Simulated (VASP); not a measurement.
# SiS2 in VASP: a series of runs

The runs below take SiS2 through single point, relaxation of the atoms, with r2SCAN, PBEsol, HSE06.

All numbers are computed with VASP 6.6.1; they aren't measurements. Logs are shortened: lines on timing, memory, paths and dates and some standing lists are left out, and cuts for length are marked.

## Step 1: The cell of the first run

The cell holds a slab with vacuum, 3 atoms: a = 3.199 Å, b = 3.199 Å, c = 18.000 Å, α = 90.00°, β = 90.00°, γ = 120.00°.

## Step 2: Single point, r2SCAN

The input, POSCAR:

```
SiS2
1.0
    3.1989990000      0.0000000000      0.0000000000
   -1.5994990000      2.7704140000      0.0000000000
    0.0000000000      0.0000000000     18.0000000000
Si S
1 2
Direct
    0.0000000000      0.0000000000      0.5000000000
    0.3333330000      0.6666670000      0.5742330000
    0.6666670000      0.3333330000      0.4257670000
```

The input, INCAR.step1:

```
ALGO = Normal
EDIFF = 1E-5
ENCUT = 440
GGA = PE
GGA_COMPAT = False
ISMEAR = -1
LASPH = True
LCHARG = False
LREAL = False
LWAVE = True
NBANDS = 15
NELM = 120
NELMDL = -8
PREC = Accurate
SIGMA = 0.05
```

The input, INCAR.step2:

```
ALGO = Normal
EDIFF = 1E-6
ENCUT = 440
GGA_COMPAT = False
ISIF = 2
ISMEAR = -1
ISTART = 1
LASPH = True
LCHARG = True
LELF = True
LMIXTAU = True
LREAL = False
LVHAR = True
LWAVE = False
METAGGA = R2SCAN
NBANDS = 15
NELM = 120
PREC = Accurate
SIGMA = 0.05
```

The input, KPOINTS:

```
k-points
0
Gamma
  6 6 1
```

Potentials or basis: VASP PAW PBE potentials, release 64 (Si, S).

Run with:

```sh
$ cat potpaw_PBE.64/Si/POTCAR potpaw_PBE.64/S/POTCAR > POTCAR
$ cp INCAR.step1 INCAR
$ mpirun -np 1 vasp_std > vasp.out
$ cp INCAR.step2 INCAR
$ mpirun -np 1 vasp_std > vasp.out
```

OUTCAR:

```text
EDIFF = 1E-6
   ENCUT = 440
   ISIF = 2
   ISMEAR = -1
   ISTART = 1
   LASPH = True
   LREAL = False
   METAGGA = R2SCAN
   NELM = 120
   PREC = Accurate

 ion  position               nearest neighbor table
   1  0.000  0.000  0.500-   2 2.28   3 2.28   2 2.28   3 2.28   3 2.28   2 2.28
   2  0.333  0.667  0.574-   1 2.28   1 2.28   1 2.28
   3  0.667  0.333  0.426-   1 2.28   1 2.28   1 2.28

  LATTYP: Found a hexagonal cell.
 ALAT       =     3.1989990000
 C/A-ratio  =     5.6267601209

  Lattice vectors:

 A1 = (   3.1989990000,   0.0000000000,   0.0000000000)
 A2 = (  -1.5994990000,   2.7704140000,   0.0000000000)
 A3 = (   0.0000000000,   0.0000000000,  18.0000000000)

Analysis of symmetry for initial positions (statically):
=====================================================================
 Subroutine PRICEL returns:
 Original cell was already a primitive cell.

 Routine SETGRP: Setting up the symmetry group for a
 hexagonal supercell.

 Subroutine GETGRP returns: Found 12 space group operations
 (whereof 12 operations were pure point group operations)
 out of a pool of 24 trial point group operations.

The static configuration has the point symmetry D_3d.

Analysis of symmetry for dynamics (positions and initial velocities):
=====================================================================
 Subroutine PRICEL returns:
 Original cell was already a primitive cell.

 Routine SETGRP: Setting up the symmetry group for a
 hexagonal supercell.

 Subroutine GETGRP returns: Found 12 space group operations
 (whereof 12 operations were pure point group operations)
 out of a pool of 24 trial point group operations.

The dynamic configuration has the point symmetry D_3d.

 Subroutine INISYM returns: Found 12 space group operations
 (whereof 12 operations are pure point group operations),
 and found     1 'primitive' translations

----------------------------------------------------------------------------------------

                                     Primitive cell

  volume of cell :     159.5259

  direct lattice vectors                    reciprocal lattice vectors
     3.198999000  0.000000000  0.000000000     0.312597784  0.180478385  0.000000000
    -1.599499000  2.770414000  0.000000000     0.000000000  0.360956882  0.000000000
     0.000000000  0.000000000 18.000000000     0.000000000  0.000000000  0.055555556

  length of vectors
     3.198999000  3.198998403 18.000000000     0.360956815  0.360956882  0.055555556

  position of ions in fractional coordinates (direct lattice)
     0.000000000  0.000000000  0.500000000
     0.333333000  0.666667000  0.574233000
     0.666667000  0.333333000  0.425767000

  ion indices of the primitive-cell ions
   primitive index   ion index
                 1           1
                 2           2
                 3           3

----------------------------------------------------------------------------------------

 KPOINTS: k-points

Automatic generation of k-mesh.
 Grid dimensions read from file:
 generate k-points for:    6    6    1

 Generating k-lattice:

  Cartesian coordinates                     Fractional coordinates (reciprocal lattice)
     0.052099631  0.030079731  0.000000000     0.166666667 -0.000000000  0.000000000
     0.000000000  0.060159480  0.000000000     0.000000000  0.166666667  0.000000000
     0.000000000  0.000000000  0.055555556     0.000000000  0.000000000  1.000000000

  Length of vectors
     0.060159469  0.060159480  0.055555556

  Shift w.r.t. Gamma in fractional coordinates (k-lattice)
     0.000000000  0.000000000  0.000000000

 Subroutine IBZKPT returns following result:
 ===========================================

 Found      7 irreducible k-points:

 Following reciprocal coordinates:
            Coordinates               Weight
  0.000000  0.000000  0.000000      1.000000
  0.166667  0.000000  0.000000      6.000000
  0.333333  0.000000  0.000000      6.000000
  0.500000 -0.000000  0.000000      3.000000
  0.166667  0.166667  0.000000      6.000000
  0.333333  0.166667  0.000000     12.000000
  0.333333  0.333333  0.000000      2.000000
   k-points           NKPTS =      7   k-points in BZ     NKDIM =      7   number of bands    NBANDS=     15
   number of dos      NEDOS =    301   number of ions     NIONS =      3
   total plane-waves  NPLWV =  72576
   dimension x,y,z NGX =    24 NGY =   24 NGZ =  126
   dimension x,y,z NGXF=    48 NGYF=   48 NGZF=  252
   ions per type =               1   2
   NGX,Y,Z   is equivalent  to a cutoff of  12.47, 12.47, 11.64 a.u.
   NGXF,Y,Z  is equivalent  to a cutoff of  24.94, 24.94, 23.27 a.u.
 SYSTEM =  unknown system
   PREC   = accura    normal or accurate (medium, high low for compatibility)
   ISTART =      1    job   : 0-new  1-cont  2-samecut
   ICHARG =      0    charge: 1-file 2-atom 10-const
   ISPIN  =      1    spin polarized calculation?
   LNONCOLLINEAR =      F non collinear calculations
   LSORBIT =      F    spin-orbit coupling
   LASPH  =      T    aspherical Exc in radial PAW
   ENCUT  =  440.0 eV  32.34 Ry    5.69 a.u.   5.47  5.47 30.79*2*pi/ulx,y,z
   NELM   =    120;   NELMIN=  2; NELMDL=  0     # of ELM steps
   EDIFF  = 0.1E-05   stopping-criterion for ELM
   LREAL  =      F    real-space projection
   EDIFFG = 0.1E-04   stopping-criterion for IOM
   NSW    =      0    number of steps for IOM
   IBRION =     -1    ionic relax: 0-MD 1-quasi-New 2-CG
   NFREE  =      0    steps in history (QN), initial steepest desc. (CG)
   ISIF   =      2    stress and relaxation
   ISYM   =      2    0-nonsym 1-usesym 2-fastsym
   POTIM  = 0.5000    time-step for ionic-motion
   TEBEG  =    0.0;   TEEND  =   0.0 temperature during run
   PSTRESS=    0.0 pullay stress
   NELECT =      16.0000    total number of electrons
   NUPDOWN=      -1.0000    fix difference up-down
   EMIN   =  10.00;   EMAX   =-10.00  energy-range for DOS
   EFERMI =   0.00;   METHOD = LEGACY
   ISMEAR =    -1;   SIGMA  =   0.05  broadening in eV -4-tet -1-fermi 0-gaus
   EFERMI_NEDOS =   21; number of points for ismear=-14 and -15
   IALGO  =     38    algorithm
   IMIX   =      4    mixing-type and parameters
     AMIX     =   0.40;   BMIX     =  1.00
     AMIX_MAG =   1.60;   BMIX_MAG =  1.00
  volume/ion in A,a.u.               =      53.18       358.84
  Fermi-wavevector in a.u.,A,eV,Ry     =   0.760626  1.437374  7.871673  0.578552
  Thomas-Fermi vector in A             =   1.859685
   LORBIT       =      0    0 simple, 1 ext, 2 COOP (PROOUT), +10 PAW based schemes
   METAGGA = R2SCAN    functional components
   LHFCALC =     F    Hartree Fock is set to
   AEXX    =    0.0000 exact exchange contribution
   IVDW    =     0    specifies the selected vdW correction
   LEPSILON=     F    determine dielectric tensor
   LRPA    =     F    only Hartree local field effects (RPA)
 non-spin polarized calculation
  energy-cutoff  :      440.00
  volume of cell :      159.53
 maximum number of plane-waves:      3397
 NGX is ok and might be reduce to    24
   NGX = 11   NGY = 11   NGZ = 61

 number of electron      16.0000001 magnetization

 Free energy of the ion-electron system (eV)
  ---------------------------------------------------
  ext. energy  EPLUGINS =         0.00000000
  ---------------------------------------------------
  free energy    TOTEN  =       -26.56014276 eV

  energy without entropy =      -26.56014275  energy(sigma->0) =      -26.56014275

 E-fermi :  -1.6406     XC(G=0):  -3.7607

 val. band max:       -2.5084432015   @ k =   0.1667   0.0000   0.0000
 cond. band min:      -0.8073327160   @ k =   0.5000  -0.0000   0.0000
 fundamental gap:      1.7011104855
 Fermi energy:        -1.6406454508

 k-point     1 :       0.0000    0.0000    0.0000
  band No.  band energies     occupation
      1     -19.0721      2.00000
      2     -16.2984      2.00000
      3      -8.6460      2.00000
      4      -4.2306      2.00000
      5      -2.9234      2.00000
      6      -2.9234      2.00000
      7      -2.7861      2.00000
      8      -2.7861      2.00000
      9       2.6358      0.00000
     10       3.0538      0.00000
     11       3.2884      0.00000
     12       3.2885      0.00000
     13       3.6885      0.00000
     14       4.1032      0.00000
     15       4.5059      0.00000

 k-point     2 :       0.1667    0.0000    0.0000
  band No.  band energies     occupation
      1     -18.6084      2.00000
      2     -15.9591      2.00000
      3      -8.3987      2.00000
      4      -5.7934      2.00000
      5      -4.1741      2.00000
      6      -4.1600      2.00000
      7      -4.0092      2.00000
      8      -2.5084      2.00000
      9       1.7662      0.00000
     10       3.7256      0.00000
     11       4.1418      0.00000
     12       4.2264      0.00000
     13       4.4753      0.00000
     14       4.9592      0.00000
     15       5.1592      0.00000

 k-point     3 :       0.3333    0.0000    0.0000
  band No.  band energies     occupation
      1     -17.3030      2.00000
      2     -15.2206      2.00000
      3      -9.5750      2.00000
      4      -7.9311      2.00000
      5      -5.9685      2.00000
      6      -5.2907      2.00000
      7      -3.7728      2.00000
      8      -3.0029      2.00000
      9      -0.0079      0.00000
     10       3.0763      0.00000
     11       3.6581      0.00000
     12       5.0106      0.00000
     13       5.1000      0.00000
     14       5.9171      0.00000
     15       6.5005      0.00000
[... 37 lines left out ...]
 k-point     6 :       0.3333    0.1667    0.0000
  band No.  band energies     occupation
      1     -16.1948      2.00000
      2     -14.9518      2.00000
      3     -10.5480      2.00000
      4      -8.5320      2.00000
      5      -7.0153      2.00000
      6      -5.9251      2.00000
      7      -4.3876      2.00000
      8      -3.5281      2.00000
      9       0.7891      0.00000
     10       3.6792      0.00000
     11       4.0241      0.00000
     12       4.9858      0.00000
     13       5.3596      0.00000
     14       7.3701      0.00000
     15       7.7691      0.00000

 k-point     7 :       0.3333    0.3333    0.0000
  band No.  band energies     occupation
      1     -15.1170      2.00000
      2     -15.1170      2.00000
      3     -11.1806      2.00000
      4      -7.9062      2.00000
      5      -7.9061      2.00000
      6      -7.5057      2.00000
      7      -3.9796      2.00000
      8      -3.9796      2.00000
      9       0.8593      0.00000
     10       4.3049      0.00000
     11       4.3049      0.00000
     12       5.8707      0.00000
     13       7.6128      0.00000
     14       7.8645      0.00000
     15       7.8646      0.00000

------------------------ aborting loop because EDIFF is reached ----------------------------------------

  FORCE on cell =-STRESS in cart. coord.  units (eV):
  Direction    XX          YY          ZZ          XY          YZ          ZX
  --------------------------------------------------------------------------------------
  -------------------------------------------------------------------------------------
  Total        2.5082486      2.5082479     -0.4594348      0.0000005     -0.0000000      0.0000000
  in kB       25.1912596     25.1912523     -4.6142719      0.0000045     -0.0000000      0.0000000
  external PRESSURE =      15.2560800 kB  Pullay stress =       0.0000000 kB

 VOLUME and BASIS-vectors are now :
 -----------------------------------------------------------------------------
  energy-cutoff  :      440.00
  volume of cell :      159.53
      direct lattice vectors                 reciprocal lattice vectors
     3.198999000  0.000000000  0.000000000     0.312597784  0.180478385  0.000000000
    -1.599499000  2.770414000  0.000000000     0.000000000  0.360956882  0.000000000
     0.000000000  0.000000000 18.000000000     0.000000000  0.000000000  0.055555556

 POSITION                                       TOTAL-FORCE (eV/Angst)
 -----------------------------------------------------------------------------------
      0.00000      0.00000      9.00000        -0.000000      0.000000      0.000000
     -0.00000      1.84694     10.33619         0.000000     -0.000000     -0.164403
      1.59950      0.92347      7.66381        -0.000000      0.000000      0.164403
 -----------------------------------------------------------------------------------
    total drift:                                0.000000     -0.000000      0.000000

  FREE ENERGIE OF THE ION-ELECTRON SYSTEM (eV)
  ---------------------------------------------------
  free  energy   TOTEN  =       -26.5601427628 eV

  energy  without entropy=      -26.5601427454  energy(sigma->0) =      -26.56014275
```

Wall time 84 s (1 thread of Intel Xeon 8481C, shared host); peak memory 0.26 GiB.

Results:

* Free energy: -26.5601 eV
* Largest force: 0.164 eV/Å
* Band gap on the k mesh: 1.70 eV (least direct gap 2.46 eV)

Forces in eV/Å, atoms in the order of the input:
```
Si   0.000  0.000  0.000
S    0.000  0.000 -0.164
S    0.000  0.000  0.164
```

Levels at points of the mesh, in eV from the valence-band top:
```
           k point  band 4  band 5  band 6  band 7  band 8  band 9  band 10  band 11  band 12  band 13
(0.00, 0.00, 0.00)   -1.72   -0.42   -0.42   -0.28   -0.28    5.14     5.56     5.80     5.80     6.20
(0.50, 0.00, 0.00)   -6.49   -3.19   -3.04   -1.47   -0.76    1.70     5.39     5.57     6.80     7.52
```

Caveat: there is no dipole correction, which matters where the two faces differ; the PAW data sets were made with another functional, which shifts forces and pressure a little.

## Step 3: Single point, PBEsol

The input, INCAR:

```
PREC = Accurate ; ENCUT = 400
EDIFF = 1E-6 ; ISMEAR = -1
SIGMA = 0.05 ; LREAL = False
LASPH = True ; NELM = 120
ALGO = Normal ; ISIF = 2
LWAVE = False ; LCHARG = False
GGA = PS ; NBANDS = 15
GGA_COMPAT = False ; NELMDL = -8
```

The input, KPOINTS:

```
Automatic mesh
0
Gamma
  9 9 1
```

The input, POSCAR:

```
SiS2
1.0
    3.1989987687     -0.0000002887      0.0000000000
   -1.5994991343      2.7704143447      0.0000000000
    0.0000000000      0.0000000000     18.0000000000
Si S
1 2
Direct
    0.0000000000      0.0000000000      0.5000000000
    0.3333330000      0.6666670000      0.5742330000
    0.6666670000      0.3333330000      0.4257670000
```

Potentials or basis: VASP PAW PBE potentials, release 64 (Si, S).

Run with:

```sh
$ cat potpaw_PBE.64/Si/POTCAR potpaw_PBE.64/S/POTCAR > POTCAR
$ mpirun -np 1 vasp_std > vasp.out
```

Wall time 28 s (1 thread of Intel Xeon 8481C, shared host); peak memory 0.24 GiB.

The run converged. Its results:

```
Free energy            : -16.3877 eV
Band gap on the k mesh : 1.30 eV (least direct gap 2.06 eV)
```

Levels at points of the mesh, in eV from the valence-band top:
```csv
k point,band 5,band 6,band 7,band 8,band 9,band 10,band 11,band 12
"(0.00, 0.00, 0.00)",-0.44,-0.44,-0.32,-0.32,4.36,4.80,5.29,5.29
```

Caveat: there is no dipole correction, which matters where the two faces differ; the PAW data sets were made with another functional, which shifts forces and pressure a little.

(Part 1 of 2 ends here.)
